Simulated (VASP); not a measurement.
# Co (P6_3/mmc) in VASP: single point with LDA

Aim: the single point of Co with LDA.

Program: VASP 6.6.1. These are calculated values, not measurements. Logs are shortened: lines on timing, memory, paths and dates and some standing lists are left out, and cuts for length are marked.

### 1 The cell of the first run

It takes space group P6_3/mmc (No. 194, hexagonal). Conventional cell: a = 2.429 Å, b = 2.429 Å, c = 3.918 Å, α = 90.00°, β = 90.00°, γ = 120.00°. Within 3.2 Å of Co (site symmetry -6m2) lie 12 Co at 2.41 to 2.43 Å.

### 2 Single point, LDA, collinear spin, ferromagnetic start

File INCAR:

```
SYSTEM = Co
PREC = Accurate
ENCUT = 690
EDIFF = 1E-6
ISMEAR = 0
SIGMA = 0.05
LREAL = .FALSE.
LASPH = .TRUE.
NELM = 200
ALGO = Normal
ISIF = 2
LWAVE = .FALSE.
LCHARG = .FALSE.
ISPIN = 2
MAGMOM = 0.5 0.5
LORBIT = 11
LMAXMIX = 4
GGA = CA
NBANDS = 28
GGA_COMPAT = .FALSE.
```

File KPOINTS:

```
Automatic mesh
0
G
  20 20 12
  0 0 0
```

File POSCAR:

```
Co
1.0
    2.4294441922      0.0000000000      0.0000000000
   -1.2147220961      2.1039603875      0.0000000000
    0.0000000000      0.0000000000      3.9179299248
Co
2
Direct
    0.3333333333      0.6666666667      0.7500000000
    0.6666666667      0.3333333333      0.2500000000
```

Potentials or basis: VASP PAW LDA potentials, release 64 (Co_sv).

On the command line:

```
$ cat potpaw_LDA.64/Co_sv/POTCAR > POTCAR
$ mpirun -np 1 vasp_std > vasp.out
```

OUTCAR:

```text
SYSTEM = Co
   PREC = Accurate
   ENCUT = 690
   EDIFF = 1E-6
   ISMEAR = 0
   LREAL = .FALSE.
   LASPH = .TRUE.
   NELM = 200
   ISIF = 2
   ISPIN = 2
   LORBIT = 11
   GGA = CA

 ion  position               nearest neighbor table
   1  0.333  0.667  0.750-   2 2.41   2 2.41   2 2.41   2 2.41   2 2.41   2 2.41
   2  0.667  0.333  0.250-   1 2.41   1 2.41   1 2.41   1 2.41   1 2.41   1 2.41

  LATTYP: Found a hexagonal cell.
 ALAT       =     2.4294441922
 C/A-ratio  =     1.6126857070

  Lattice vectors:

 A1 = (   2.4294441922,   0.0000000000,   0.0000000000)
 A2 = (  -1.2147220961,   2.1039603875,   0.0000000000)
 A3 = (   0.0000000000,   0.0000000000,   3.9179299248)

Analysis of symmetry for initial positions (statically):
=====================================================================
 Subroutine PRICEL returns:
 Original cell was already a primitive cell.

 Routine SETGRP: Setting up the symmetry group for a
 hexagonal supercell.

 Subroutine GETGRP returns: Found 24 space group operations
 (whereof 12 operations were pure point group operations)
 out of a pool of 24 trial point group operations.

The static configuration has the point symmetry D_3d.
 The point group associated with its full space group is D_6h.

Analysis of symmetry for dynamics (positions and initial velocities):
=====================================================================
 Subroutine PRICEL returns:
 Original cell was already a primitive cell.

 Routine SETGRP: Setting up the symmetry group for a
 hexagonal supercell.

 Subroutine GETGRP returns: Found 24 space group operations
 (whereof 12 operations were pure point group operations)
 out of a pool of 24 trial point group operations.

The dynamic configuration has the point symmetry D_3d.
 The point group associated with its full space group is D_6h.

Analysis of structural, dynamic, and magnetic symmetry:
=====================================================================
 Subroutine PRICEL returns:
 Original cell was already a primitive cell.

 Routine SETGRP: Setting up the symmetry group for a
 hexagonal supercell.

 Subroutine GETGRP returns: Found 24 space group operations
 (whereof 12 operations were pure point group operations)
 out of a pool of 24 trial point group operations.

The overall configuration has the point symmetry D_3d.
 The point group associated with its full space group is D_6h.

 Subroutine INISYM returns: Found 24 space group operations
 (whereof 12 operations are pure point group operations),
 and found     1 'primitive' translations

----------------------------------------------------------------------------------------

                                     Primitive cell

  volume of cell :      20.0263

  direct lattice vectors                    reciprocal lattice vectors
     2.429444192  0.000000000  0.000000000     0.411616782  0.237647060  0.000000000
    -1.214722096  2.103960387  0.000000000     0.000000000  0.475294120  0.000000000
     0.000000000  0.000000000  3.917929925     0.000000000  0.000000000  0.255236826

  length of vectors
     2.429444192  2.429444192  3.917929925     0.475294120  0.475294120  0.255236826

  position of ions in fractional coordinates (direct lattice)
     0.333333333  0.666666667  0.750000000
     0.666666667  0.333333333  0.250000000

  ion indices of the primitive-cell ions
   primitive index   ion index
                 1           1
                 2           2

----------------------------------------------------------------------------------------

 KPOINTS: Automatic mesh

Automatic generation of k-mesh.
 Grid dimensions read from file:
 generate k-points for:   20   20   12

 Generating k-lattice:

  Cartesian coordinates                     Fractional coordinates (reciprocal lattice)
     0.020580839  0.011882353  0.000000000     0.050000000  0.000000000  0.000000000
     0.000000000  0.023764706  0.000000000     0.000000000  0.050000000  0.000000000
     0.000000000  0.000000000  0.021269736     0.000000000  0.000000000  0.083333333

  Length of vectors
     0.023764706  0.023764706  0.021269736

  Shift w.r.t. Gamma in fractional coordinates (k-lattice)
     0.000000000  0.000000000  0.000000000

 Subroutine IBZKPT returns following result:
 ===========================================

 Found    308 irreducible k-points:

 Following reciprocal coordinates:
            Coordinates               Weight
  0.000000  0.000000  0.000000      1.000000
  0.050000  0.000000  0.000000      6.000000
  0.100000  0.000000  0.000000      6.000000
  0.150000 -0.000000  0.000000      6.000000
  0.200000  0.000000  0.000000      6.000000
  0.250000 -0.000000  0.000000      6.000000
[... 16 lines left out ...]
  0.200000  0.100000  0.000000     12.000000
  0.250000  0.100000  0.000000     12.000000
 [... further k-points ...]
   k-points           NKPTS =    308   k-points in BZ     NKDIM =    308   number of bands    NBANDS=     28
   number of dos      NEDOS =    301   number of ions     NIONS =      2
   total plane-waves  NPLWV =  20736
   dimension x,y,z NGX =    24 NGY =   24 NGZ =   36
   dimension x,y,z NGXF=    48 NGYF=   48 NGZF=   72
   ions per type =               2
   NGX,Y,Z   is equivalent  to a cutoff of  16.42, 16.42, 15.28 a.u.
   NGXF,Y,Z  is equivalent  to a cutoff of  32.85, 32.85, 30.55 a.u.
 SYSTEM =  Co
   PREC   = accura    normal or accurate (medium, high low for compatibility)
   ISTART =      0    job   : 0-new  1-cont  2-samecut
   ICHARG =      2    charge: 1-file 2-atom 10-const
   ISPIN  =      2    spin polarized calculation?
   LNONCOLLINEAR =      F non collinear calculations
   LSORBIT =      F    spin-orbit coupling
   LASPH  =      T    aspherical Exc in radial PAW
   ENCUT  =  690.0 eV  50.71 Ry    7.12 a.u.   5.20  5.20  8.39*2*pi/ulx,y,z
   NELM   =    200;   NELMIN=  2; NELMDL= -5     # of ELM steps
   EDIFF  = 0.1E-05   stopping-criterion for ELM
   LREAL  =      F    real-space projection
   EDIFFG = 0.1E-04   stopping-criterion for IOM
   NSW    =      0    number of steps for IOM
   IBRION =     -1    ionic relax: 0-MD 1-quasi-New 2-CG
   NFREE  =      0    steps in history (QN), initial steepest desc. (CG)
   ISIF   =      2    stress and relaxation
   ISYM   =      2    0-nonsym 1-usesym 2-fastsym
   POTIM  = 0.5000    time-step for ionic-motion
   TEBEG  =    0.0;   TEEND  =   0.0 temperature during run
   PSTRESS=    0.0 pullay stress
   NELECT =      34.0000    total number of electrons
   NUPDOWN=      -1.0000    fix difference up-down
   EMIN   =  10.00;   EMAX   =-10.00  energy-range for DOS
   EFERMI =   0.00;   METHOD = LEGACY
   ISMEAR =     0;   SIGMA  =   0.05  broadening in eV -4-tet -1-fermi 0-gaus
   EFERMI_NEDOS =   21; number of points for ismear=-14 and -15
   IALGO  =     38    algorithm
   IMIX   =      4    mixing-type and parameters
     AMIX     =   0.40;   BMIX     =  1.00
     AMIX_MAG =   1.60;   BMIX_MAG =  1.00
  volume/ion in A,a.u.               =      10.01        67.57
  Fermi-wavevector in a.u.,A,eV,Ry     =   1.952993  3.690622 51.895108  3.814183
  Thomas-Fermi vector in A             =   2.979918
   LORBIT       =     11    0 simple, 1 ext, 2 COOP (PROOUT), +10 PAW based schemes
   GGA     = CA    functional components
   LHFCALC =     F    Hartree Fock is set to
   AEXX    =    0.0000 exact exchange contribution
   IVDW    =     0    specifies the selected vdW correction
   LEPSILON=     F    determine dielectric tensor
   LRPA    =     F    only Hartree local field effects (RPA)
 spin polarized calculation
 Gauss-broadening in eV      SIGMA  =   0.05
  energy-cutoff  :      690.00
  volume of cell :       20.03
 maximum number of plane-waves:       838
 NGX is ok and might be reduce to    24

 number of electron      33.9999981 magnetization       2.9934780

 Free energy of the ion-electron system (eV)
  ---------------------------------------------------
  ext. energy  EPLUGINS =         0.00000000
  ---------------------------------------------------
  free energy    TOTEN  =       -16.35681258 eV

  energy without entropy =      -16.35499279  energy(sigma->0) =      -16.35590268

 E-fermi :  12.8323     XC(G=0): -14.8383

 val. band max:       12.8302817000   @ k =   0.1500   0.0500   0.4167
 cond. band min:      12.8330396580   @ k =   0.2500   0.1500   0.0000
 fundamental gap:      0.0027579580
 Fermi energy:        12.8322773180

 spin component 1

 k-point     1 :       0.0000    0.0000    0.0000
  band No.  band energies     occupation
      1     -82.0507      1.00000
      2     -81.9643      1.00000
      3     -46.0664      1.00000
      4     -45.6806      1.00000
      5     -45.6806      1.00000
      6     -45.6151      1.00000
[... 20 lines left out ...]
     27      39.8360      0.00000
     28      39.8360      0.00000
[... 683 lines left out ...]
 k-point    24 :       0.2500    0.1000    0.0000
  band No.  band energies     occupation
      1     -81.9983      1.00000
      2     -81.9451      1.00000
      3     -45.9483      1.00000
      4     -45.8892      1.00000
      5     -45.8413      1.00000
      6     -45.7493      1.00000
[... 20 lines left out ...]
     27      38.3363      0.00000
     28      39.4871      0.00000

 [... further k-points ...]

 spin component 2

 k-point     1 :       0.0000    0.0000    0.0000
  band No.  band energies     occupation
      1     -80.2956      1.00000
      2     -80.2040      1.00000
      3     -44.3832      1.00000
      4     -43.9777      1.00000
      5     -43.9777      1.00000
      6     -43.9083      1.00000
[... 20 lines left out ...]
     27      40.2945      0.00000
     28      40.2945      0.00000
[... 683 lines left out ...]
 k-point    24 :       0.2500    0.1000    0.0000
  band No.  band energies     occupation
      1     -80.2400      1.00000
      2     -80.1836      1.00000
      3     -44.2561      1.00000
      4     -44.2016      1.00000
      5     -44.1503      1.00000
      6     -44.0512      1.00000
[... 20 lines left out ...]
     27      38.7353      0.00000
     28      39.9250      0.00000

 [... further k-points ...]

------------------------ aborting loop because EDIFF is reached ----------------------------------------

  FORCE on cell =-STRESS in cart. coord.  units (eV):
  Direction    XX          YY          ZZ          XY          YZ          ZX
  --------------------------------------------------------------------------------------
  -------------------------------------------------------------------------------------
  Total       -0.1532214     -0.1532214     -0.1767496     -0.0000000      0.0000000      0.0000000
  in kB      -12.2582595    -12.2582595    -14.1406006     -0.0000000      0.0000000      0.0000000
  external PRESSURE =     -12.8857065 kB  Pullay stress =       0.0000000 kB

 VOLUME and BASIS-vectors are now :
 -----------------------------------------------------------------------------
  energy-cutoff  :      690.00
  volume of cell :       20.03
      direct lattice vectors                 reciprocal lattice vectors
     2.429444192  0.000000000  0.000000000     0.411616782  0.237647060  0.000000000
    -1.214722096  2.103960387  0.000000000     0.000000000  0.475294120  0.000000000
     0.000000000  0.000000000  3.917929925     0.000000000  0.000000000  0.255236826

 POSITION                                       TOTAL-FORCE (eV/Angst)
 -----------------------------------------------------------------------------------
     -0.00000      1.40264      2.93845        -0.000000     -0.000000      0.000000
      1.21472      0.70132      0.97948         0.000000      0.000000      0.000000
 -----------------------------------------------------------------------------------
    total drift:                                0.000000     -0.000000      0.000000

  FREE ENERGIE OF THE ION-ELECTRON SYSTEM (eV)
  ---------------------------------------------------
  free  energy   TOTEN  =       -16.3568125767 eV

  energy  without entropy=      -16.3549927865  energy(sigma->0) =      -16.35590268

 total charge

# of ion       s       p       d       tot
------------------------------------------
    1        2.264   6.139   6.734  15.137
    2        2.264   6.139   6.734  15.137
--------------------------------------------------
tot          4.529  12.277  13.467  30.273

 magnetization (x)

# of ion       s       p       d       tot
------------------------------------------
    1       -0.005  -0.011   1.542   1.527
    2       -0.005  -0.011   1.542   1.527
--------------------------------------------------
tot         -0.010  -0.021   3.085   3.054
```

It took 10 min on 1 thread of Intel Xeon Platinum 8259CL at 2.50GHz (Skylake/Cascade Lake), shared host; peak memory 0.41 GiB.

What came out:

```
Free energy                                           : -16.3568 eV
Pressure                                              : -1.3 GPa
Net moment                                            : 2.99 μB per cell
Site moments                                          : Co +1.53 μB
Valence electrons inside the program's atomic spheres : Co 15.14
```

Levels at points of the mesh, in eV from the Fermi level:
Spin up:
```tsv
k point	band 15	band 16	band 17	band 18	band 19	band 20	band 21	band 22
(0.00, 0.00, 0.00)	-2.18	-1.78	-1.78	-0.49	-0.49	-0.13	7.22	22.51
(0.50, 0.00, 0.00)	-2.09	-0.36	-0.22	-0.18	1.65	3.82	10.35	11.07
(0.00, 0.00, 0.50)	-2.63	-2.63	-0.85	-0.85	-0.85	-0.85	16.00	16.00
(0.50, 0.00, 0.50)	-0.85	-0.85	-0.25	-0.25	1.75	1.75	8.08	8.08
```
Spin down:
```tsv
k point	band 13	band 14	band 15	band 16	band 17	band 18
(0.00, 0.00, 0.00)	-1.17	-0.76	-0.76	-0.30	-0.30	0.04
(0.50, 0.00, 0.00)	-1.36	-1.20	-0.75	1.24	1.39	1.43
(0.00, 0.00, 0.50)	-1.25	-1.25	-1.25	-1.25	0.71	0.71
(0.50, 0.00, 0.50)	-0.17	-0.17	0.29	0.29	1.35	1.35
```
